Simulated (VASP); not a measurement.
The system is ZrO2.

```
CELL_PARAMETERS angstrom
0.00000 2.69332 2.50053
2.69332 0.00000 2.50053
2.69332 2.69332 0.00000
ATOMIC_POSITIONS crystal
Zr 0.00000 0.00000 0.00000
O 0.25000 0.25000 0.25000
O 0.75000 0.75000 0.75000
```

This cell differs from its parent crystal: epitaxial xy strain +5.8%.

Base run:

| Item | Value |
| --- | --- |
| Program | VASP 6.6.1 |
| Functional | PBE |
| Potentials or basis | VASP PAW PBE potentials, release 64 (Zr_sv, O) |
| Cutoff | 600 eV |
| k mesh | 8 × 8 × 8 |
| Occupations | fermi-dirac, width 0.02 eV |
| Spin | no spin polarisation |

Its results: band gap on the k mesh 2.24 eV (least direct gap 2.64 eV); pressure -15.7 GPa.

The run is repeated on the same cell with these changes: functional from PBE to r2SCAN; cutoff from 600 eV to 660 eV; occupations from fermi-dirac, width 0.02 eV to gaussian, width 0.01 eV. What comes out?

Band gap on the k mesh 2.71 eV (least direct gap 3.13 eV); pressure -19.9 GPa.

Caveats: the cell stands under tension; the PAW data sets were made with another functional, which shifts forces and pressure a little (at least some runs).

A k mesh can miss the band edges.

Wall-clock times with 3 atoms in the input: PBE single point, 46 s; r2SCAN single point, 1.9 min. They ran on one MPI rank of Intel Xeon Platinum 8259CL (Skylake/Cascade Lake). Launch command: `mpirun -np 1 vasp_std > vasp.out`. This isn't a like-for-like benchmark. The hosts were shared with other jobs.
